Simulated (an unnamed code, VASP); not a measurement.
## Si3N4: VASP beside the unnamed code

Contents of INCAR:

```
ALGO     = Normal         # electronic algorithm
EDIFF    = 1E-7           # SCF threshold, eV
EDIFFG   = -0.01          # ionic threshold
ENCUT    = 600            # plane-wave cutoff, eV
GGA      = CA             # functional
GGA_COMPAT= F            
IBRION   = 2              # ionic algorithm
ISIF     = 3              # what is computed and relaxed
ISMEAR   = -1             # smearing method
LASPH    = T              # aspherical terms in the spheres
LCHARG   = F              # write CHGCAR
LREAL    = F              # projectors in reciprocal space
LWAVE    = F              # write WAVECAR
NELM     = 120            # most SCF steps
NELMIN   = 4            
NSW      = 80             # ionic steps
PREC     = Accurate       # precision mode
SIGMA    = 0.02           # smearing width, eV
```

File KPOINTS:

```
k-points
0
Gamma
  6 6 6
```

The input POSCAR:

```
Si3N4
1.0
   -3.2626553900      3.2626553900      3.2626553900
    3.2626553900     -3.2626553900      3.2626553900
    3.2626553900      3.2626553900     -3.2626553900
N Si
8 6
Direct
    0.5628000000      0.5628000000      0.5628000000
    0.4372000000      0.5000000000      0.0000000000
    0.5000000000      0.0000000000      0.9372000000
    0.0000000000      0.4372000000      0.5000000000
    0.9372000000      0.5000000000      0.0000000000
    0.0628000000      0.0628000000      0.0628000000
    0.0000000000      0.9372000000      0.5000000000
    0.5000000000      0.0000000000      0.4372000000
    0.2500000000      0.1250000000      0.8750000000
    0.8750000000      0.2500000000      0.1250000000
    0.7500000000      0.3750000000      0.6250000000
    0.6250000000      0.7500000000      0.3750000000
    0.1250000000      0.8750000000      0.2500000000
    0.3750000000      0.6250000000      0.7500000000
```

Input for the unnamed code:

```yaml
crystal:
  lattice:
    - [-3.26265539, 3.26265539, 3.26265539]
    - [3.26265539, -3.26265539, 3.26265539]
    - [3.26265539, 3.26265539, -3.26265539]
  atoms:
    - { symbol: "N", position: [0.5628, 0.5628, 0.5628] }
    - { symbol: "N", position: [0.4372, 0.5, 0.0] }
    - { symbol: "N", position: [0.5, 0.0, 0.9372] }
    - { symbol: "N", position: [0.0, 0.4372, 0.5] }
    - { symbol: "N", position: [0.9372, 0.5, 0.0] }
    - { symbol: "N", position: [0.0628, 0.0628, 0.0628] }
    - { symbol: "N", position: [0.0, 0.9372, 0.5] }
    - { symbol: "N", position: [0.5, 0.0, 0.4372] }
    - { symbol: Si, position: [0.25, 0.125, 0.875] }
    - { symbol: Si, position: [0.875, 0.25, 0.125] }
    - { symbol: Si, position: [0.75, 0.375, 0.625] }
    - { symbol: Si, position: [0.625, 0.75, 0.375] }
    - { symbol: Si, position: [0.125, 0.875, 0.25] }
    - { symbol: Si, position: [0.375, 0.625, 0.75] }
  symmetry: { tolerance: 0.0003 }
hamiltonian:
  xc: lda
  pseudopotentials: { kind: paw }
basis:
  ecutwfc: 420
magnetization:
  spin_polarized: false
scf:
  occupations: { method: fermi_dirac, width: 0.02 }
kpoints:
  mp_grid: { grid: [6, 6, 6], shift: [0, 0, 0] }
output:
  forces: true
  stress: true
  eigenvalues: true
relax:
  max_steps: 60
  cell: {}
```

Alike in both runs: task relaxation of cell and atoms; functional LDA; k mesh 6 × 6 × 6; occupations fermi-dirac, width 0.02 eV; no spin polarisation.

```csv
,VASP,unnamed code
version,VASP 6.6.1,unnamed code
potentials or method,"VASP PAW LDA potentials, release 64 (N, Si)",PAW plane waves
plane-wave cutoff (eV),600,420
valence electrons in the cell,64,64
```

The unnamed code gave:

```
gap on the k mesh at the Fermi level, each at its own relaxed structure (eV)  : 4.03
relaxed volume (Å³/atom)                                                      : 9.42
relaxed length of the cell vector where the two differ most in proportion (Å) : 5.553
```

Q: Estimate VASP's values.

A: gap on the k mesh at the Fermi level, each at its own relaxed structure (eV): 4.01; relaxed volume (Å³/atom): 9.43; relaxed length of the cell vector where the two differ most in proportion (Å): 5.555.

LDA's correlation is that of Perdew and Zunger in VASP and of Perdew and Wang (1992) in the unnamed code.

How long it took:

- unnamed code: 8.5 s of wall time on 4 threads of an Intel Xeon Gold 6455B (Sapphire Rapids), started by `dft run input.yaml --threads 4 --pin off --max-ram 10240MiB --backend cpu --events-out ev --progress --plain --runs-dir out`.

Each run was timed once on a host shared with other jobs, which can slow it. The unnamed code's time covers its whole relaxation, of 7 steps. The unnamed code was a development build. These times show the scale of the cost.
